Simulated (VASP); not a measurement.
# AgBi2 (P1) in VASP: single point with PBE

Aim: the single point of AgBi2 with PBE.

All numbers are computed with VASP 6.6.1; they aren't measurements. Logs are shortened: lines on timing, memory, paths and dates and some standing lists are left out, and cuts for length are marked.

## 1. The cell of the first run

The typed cell holds 6 atoms: a = 4.294 Å, b = 4.271 Å, c = 8.837 Å, α = 90.36°, β = 90.80°, γ = 88.47°.

## 2. Single point, PBE

Contents of INCAR:

```
SYSTEM = AgBi2
ALGO = Normal ; EDIFF = 1E-6
ENCUT = 500 ; GGA = PE
GGA_COMPAT = .FALSE. ; ISIF = 2
ISMEAR = -1 ; LASPH = .TRUE.
LCHARG = .FALSE. ; LREAL = .FALSE.
LWAVE = .FALSE. ; NBANDS = 50
NELM = 120 ; PREC = Accurate
SIGMA = 0.063
```

Contents of KPOINTS:

```
Automatic mesh
0
Gamma
  4 4 2
  0 0.5 0.5
```

Contents of POSCAR:

```
AgBi2
1.0
    4.2936300000      0.0572280000     -0.0300170000
    0.0572280000      4.2708830000     -0.0134290000
   -0.0614190000     -0.0274780000      8.8367270000
Bi Ag
4 2
Direct
    0.9927480000      0.0098510000      0.0143540000
    0.5053640000      0.4887490000      0.9980330000
    0.5127840000      0.0047430000      0.6406290000
    0.9786770000      0.5033010000      0.3557560000
    0.4930190000      0.0038870000      0.2797870000
    0.0027100000      0.5095200000      0.7245260000
```

Potentials or basis: VASP PAW PBE potentials, release 64 (Bi_d, Ag).

The run is started by

```sh
$ cat potpaw_PBE.64/Bi_d/POTCAR potpaw_PBE.64/Ag/POTCAR > POTCAR
$ mpirun -np 1 vasp_std > vasp.out
```

OUTCAR:

```text
SYSTEM = AgBi2
   EDIFF = 1E-6
   ENCUT = 500
   GGA = PE
   ISIF = 2
   ISMEAR = -1
   LASPH = .TRUE.
   LREAL = .FALSE.
   NELM = 120
   PREC = Accurate

 ion  position               nearest neighbor table
   1  0.993  0.010  0.014-   2 2.89   2 3.05   2 3.09   2 3.10   5 3.16   5 3.20   6 3.33   6 3.35
                             4 3.67   4 3.73   3 3.87
   2  0.505  0.489  0.998-   1 2.89   1 3.05   1 3.09   1 3.10   6 3.22   5 3.25   6 3.25   5 3.31
                             4 3.74   3 3.76   3 3.86   4 3.91
   3  0.513  0.005  0.641-   6 3.03   6 3.13   6 3.13   6 3.18   5 3.19   2 3.76   4 3.84   2 3.86
                             1 3.87   4 3.91
   4  0.979  0.503  0.356-   5 3.02   5 3.09   5 3.11   5 3.20   6 3.26   1 3.67   1 3.73   2 3.74
                             3 3.84   2 3.91   3 3.91
   5  0.493  0.004  0.280-   4 3.02   4 3.09   4 3.11   1 3.16   3 3.19   4 3.20   1 3.20   2 3.25
                             2 3.31
   6  0.003  0.510  0.725-   3 3.03   3 3.13   3 3.13   3 3.18   2 3.22   2 3.25   4 3.26   1 3.33
                             1 3.35

  LATTYP: Found a triclinic cell.
 ALAT       =     4.2941162817
 B/A-ratio  =     1.3914707681
 C/A-ratio  =     2.0579282400
 COS(alpha) =     0.0055110669
 COS(beta)  =     0.0139809350
 COS(gamma) =     0.6995458557

  Lattice vectors:

 A1 = (   4.2936300000,   0.0572280000,  -0.0300170000)
 A2 = (   4.2364020000,  -4.2136550000,  -0.0165880000)
 A3 = (   0.0614190000,   0.0274780000,  -8.8367270000)

Analysis of symmetry for initial positions (statically):
=====================================================================
 Subroutine PRICEL returns:
 Original cell was already a primitive cell.

 Routine SETGRP: Setting up the symmetry group for a
 triclinic supercell.

 Subroutine GETGRP returns: Found  1 space group operations
 (whereof  1 operations were pure point group operations)
 out of a pool of  2 trial point group operations.

The static configuration has the point symmetry C_1 .

Analysis of symmetry for dynamics (positions and initial velocities):
=====================================================================
 Subroutine PRICEL returns:
 Original cell was already a primitive cell.

 Routine SETGRP: Setting up the symmetry group for a
 triclinic supercell.

 Subroutine GETGRP returns: Found  1 space group operations
 (whereof  1 operations were pure point group operations)
 out of a pool of  2 trial point group operations.

The dynamic configuration has the point symmetry C_1 .

 Subroutine INISYM returns: Found  1 space group operations
 (whereof  1 operations are pure point group operations),
 and found     1 'primitive' translations

----------------------------------------------------------------------------------------

                                     Primitive cell

  volume of cell :     162.0060

  direct lattice vectors                    reciprocal lattice vectors
     4.293630000  0.057228000 -0.030017000     0.232955951 -0.003116449  0.001609452
     0.057228000  4.270883000 -0.013429000    -0.003116449  0.234187599  0.000706551
    -0.061419000 -0.027478000  8.836727000     0.000786579  0.000345304  0.113170612

  length of vectors
     4.294116282  4.271287509  8.836983162     0.232982355  0.234209400  0.113173872

  position of ions in fractional coordinates (direct lattice)
     0.992748000  0.009851000  0.014354000
     0.505364000  0.488749000  0.998033000
     0.512784000  0.004743000  0.640629000
     0.978677000  0.503301000  0.355756000
     0.493019000  0.003887000  0.279787000
     0.002710000  0.509520000  0.724526000

  ion indices of the primitive-cell ions
   primitive index   ion index
                 1           1
                 2           2
                 3           3
                 4           4
                 5           5
                 6           6

----------------------------------------------------------------------------------------

 KPOINTS: Automatic mesh

Automatic generation of k-mesh.
 Grid dimensions read from file:
 generate k-points for:    4    4    2

 Generating k-lattice:

  Cartesian coordinates                     Fractional coordinates (reciprocal lattice)
     0.058238988 -0.000779112  0.000402363     0.250000000  0.000000000 -0.000000000
    -0.000779112  0.058546900  0.000176638     0.000000000  0.250000000 -0.000000000
     0.000393290  0.000172652  0.056585306     0.000000000  0.000000000  0.500000000

  Length of vectors
     0.058245589  0.058552350  0.056586936

  Shift w.r.t. Gamma in fractional coordinates (k-lattice)
     0.000000000  0.500000000  0.500000000

 Subroutine IBZKPT returns following result:
 ===========================================

 Found     16 irreducible k-points:

 Following reciprocal coordinates:
            Coordinates               Weight
  0.000000  0.125000  0.250000      2.000000
  0.250000  0.125000  0.250000      2.000000
  0.500000  0.125000  0.250000      2.000000
 -0.250000  0.125000  0.250000      2.000000
  0.000000  0.375000  0.250000      2.000000
  0.250000  0.375000  0.250000      2.000000
[... 8 lines left out ...]
  0.500000 -0.125000  0.250000      2.000000
 -0.250000 -0.125000  0.250000      2.000000
   k-points           NKPTS =     16   k-points in BZ     NKDIM =     16   number of bands    NBANDS=     50
   number of dos      NEDOS =    301   number of ions     NIONS =      6
   total plane-waves  NPLWV =  65536
   dimension x,y,z NGX =    32 NGY =   32 NGZ =   64
   dimension x,y,z NGXF=    64 NGYF=   64 NGZF=  128
   ions per type =               4   2
   NGX,Y,Z   is equivalent  to a cutoff of  12.39, 12.45, 12.04 a.u.
   NGXF,Y,Z  is equivalent  to a cutoff of  24.78, 24.91, 24.08 a.u.
 SYSTEM =  AgBi2
   PREC   = accura    normal or accurate (medium, high low for compatibility)
   ISTART =      0    job   : 0-new  1-cont  2-samecut
   ICHARG =      2    charge: 1-file 2-atom 10-const
   ISPIN  =      1    spin polarized calculation?
   LNONCOLLINEAR =      F non collinear calculations
   LSORBIT =      F    spin-orbit coupling
   LASPH  =      T    aspherical Exc in radial PAW
   ENCUT  =  500.0 eV  36.75 Ry    6.06 a.u.   7.83  7.79 16.11*2*pi/ulx,y,z
   NELM   =    120;   NELMIN=  2; NELMDL= -5     # of ELM steps
   EDIFF  = 0.1E-05   stopping-criterion for ELM
   LREAL  =      F    real-space projection
   EDIFFG = 0.1E-04   stopping-criterion for IOM
   NSW    =      0    number of steps for IOM
   IBRION =     -1    ionic relax: 0-MD 1-quasi-New 2-CG
   NFREE  =      0    steps in history (QN), initial steepest desc. (CG)
   ISIF   =      2    stress and relaxation
   ISYM   =      2    0-nonsym 1-usesym 2-fastsym
   POTIM  = 0.5000    time-step for ionic-motion
   TEBEG  =    0.0;   TEEND  =   0.0 temperature during run
   PSTRESS=    0.0 pullay stress
   NELECT =      82.0000    total number of electrons
   NUPDOWN=      -1.0000    fix difference up-down
   EMIN   =  10.00;   EMAX   =-10.00  energy-range for DOS
   EFERMI =   0.00;   METHOD = LEGACY
   ISMEAR =    -1;   SIGMA  =   0.06  broadening in eV -4-tet -1-fermi 0-gaus
   EFERMI_NEDOS =   21; number of points for ismear=-14 and -15
   IALGO  =     38    algorithm
   IMIX   =      4    mixing-type and parameters
     AMIX     =   0.40;   BMIX     =  1.00
     AMIX_MAG =   1.60;   BMIX_MAG =  1.00
  volume/ion in A,a.u.               =      27.00       182.21
  Fermi-wavevector in a.u.,A,eV,Ry     =   1.304675  2.465479 23.159532  1.702178
  Thomas-Fermi vector in A             =   2.435595
   LORBIT       =      0    0 simple, 1 ext, 2 COOP (PROOUT), +10 PAW based schemes
   GGA     = PE    functional components
   LHFCALC =     F    Hartree Fock is set to
   AEXX    =    0.0000 exact exchange contribution
   IVDW    =     0    specifies the selected vdW correction
   LEPSILON=     F    determine dielectric tensor
   LRPA    =     F    only Hartree local field effects (RPA)
 non-spin polarized calculation
  energy-cutoff  :      500.00
  volume of cell :      162.01
 maximum number of plane-waves:      4125
   NGX = 15   NGY = 15   NGZ = 33

 number of electron      81.9999992 magnetization

 Free energy of the ion-electron system (eV)
  ---------------------------------------------------
  ext. energy  EPLUGINS =         0.00000000
  ---------------------------------------------------
  free energy    TOTEN  =       -19.41281157 eV

  energy without entropy =      -19.36345580  energy(sigma->0) =      -19.38813368

 E-fermi :   8.1162     XC(G=0): -10.5572

 val. band max:        8.0945080572   @ k =   0.0000   0.3750   0.2500
 cond. band min:       8.1379666719   @ k =  -0.0000  -0.3750   0.2500
 fundamental gap:      0.0434586146
 Fermi energy:         8.1161809003

 k-point     1 :       0.0000    0.1250    0.2500
  band No.  band energies     occupation
      1     -15.6448      2.00000
      2     -15.4094      2.00000
      3     -15.3832      2.00000
      4     -15.3158      2.00000
      5     -15.2740      2.00000
      6     -15.1472      2.00000
[... 42 lines left out ...]
     49      12.5181      0.00000
     50      13.2927      0.00000

 k-point     2 :       0.2500    0.1250    0.2500
  band No.  band energies     occupation
      1     -15.5900      2.00000
      2     -15.3589      2.00000
      3     -15.3244      2.00000
      4     -15.3105      2.00000
      5     -15.2295      2.00000
      6     -15.1996      2.00000
[... 42 lines left out ...]
     49      12.6606      0.00000
     50      13.2191      0.00000

 k-point     3 :       0.5000    0.1250    0.2500
  band No.  band energies     occupation
      1     -15.4085      2.00000
      2     -15.3204      2.00000
      3     -15.2794      2.00000
      4     -15.2507      2.00000
      5     -15.2377      2.00000
      6     -15.2005      2.00000
[... 678 lines left out ...]
     49      12.9157      0.00000
     50      13.1514      0.00000

 k-point    16 :      -0.2500   -0.1250    0.2500
  band No.  band energies     occupation
      1     -15.5900      2.00000
      2     -15.3589      2.00000
      3     -15.3245      2.00000
      4     -15.3104      2.00000
      5     -15.2295      2.00000
      6     -15.1994      2.00000
[... 42 lines left out ...]
     49      12.7135      0.00000
     50      13.2645      0.00000

------------------------ aborting loop because EDIFF is reached ----------------------------------------

  FORCE on cell =-STRESS in cart. coord.  units (eV):
  Direction    XX          YY          ZZ          XY          YZ          ZX
  --------------------------------------------------------------------------------------
  -------------------------------------------------------------------------------------
  Total        6.4850407      7.8721456     -2.0530857     -1.1281526     -0.1617111      0.1200596
  in kB       64.1345762     77.8525140    -20.3042337    -11.1569986     -1.5992615      1.1873435
  external PRESSURE =      40.5609522 kB  Pullay stress =       0.0000000 kB

 VOLUME and BASIS-vectors are now :
 -----------------------------------------------------------------------------
  energy-cutoff  :      500.00
  volume of cell :      162.01
      direct lattice vectors                 reciprocal lattice vectors
     4.293630000  0.057228000 -0.030017000     0.232955951 -0.003116449  0.001609452
     0.057228000  4.270883000 -0.013429000    -0.003116449  0.234187599  0.000706551
    -0.061419000 -0.027478000  8.836727000     0.000786579  0.000345304  0.113170612

 POSITION                                       TOTAL-FORCE (eV/Angst)
 -----------------------------------------------------------------------------------
      4.26217      0.09849      0.09691         0.426290     -0.469822      0.128373
      2.13652      2.08889      8.79761        -0.423121      0.471384     -0.324291
      2.16263      0.03200      5.64561        -0.087247      0.029183     -0.327033
      4.20903      2.19577      3.10758         0.118138      0.001981      0.453752
      2.09988      0.03713      2.45755        -0.110207     -0.019594      0.449820
     -0.00371      2.15635      6.39551         0.076147     -0.013132     -0.380621
 -----------------------------------------------------------------------------------
    total drift:                                0.001028     -0.001354     -0.000867

  FREE ENERGIE OF THE ION-ELECTRON SYSTEM (eV)
  ---------------------------------------------------
  free  energy   TOTEN  =       -19.4128115708 eV

  energy  without entropy=      -19.3634557981  energy(sigma->0) =      -19.38813368
```

Wall time 88 s (1 thread of Intel Xeon 8481C, shared host); peak memory 0.3 GiB.

Results:

```yaml
Free_energy: -19.4128 eV
Pressure: 4.1 GPa
Largest_force: 0.712 eV/Å
Band_gap_on_the_k_mesh: zero (bands 41 and 42 overlap by 0.90 eV)
```

Forces on the atoms (eV/Å):
```
Bi   0.426 -0.470  0.128
Bi  -0.423  0.471 -0.324
Bi  -0.087  0.029 -0.327
Bi   0.118  0.002  0.454
Ag  -0.110 -0.020  0.450
Ag   0.076 -0.013 -0.381
```

Levels at points of the mesh, in eV from the Fermi level:
```tsv
k point	band 37	band 38	band 39	band 40	band 41	band 42	band 43	band 44	band 45	band 46
(0.00, 0.12, 0.25)	-3.03	-2.10	-1.60	-0.71	-0.29	0.42	0.68	1.65	1.87	2.37
```

Caveat: the k points lie up to 0.37 Å⁻¹ apart, too coarse for converged energies and pressures of a metal; spin-orbit coupling is left out, which moves the levels of the heavy elements.

The gap in the log of VASP goes by the Fermi energy; the results here count the filled bands.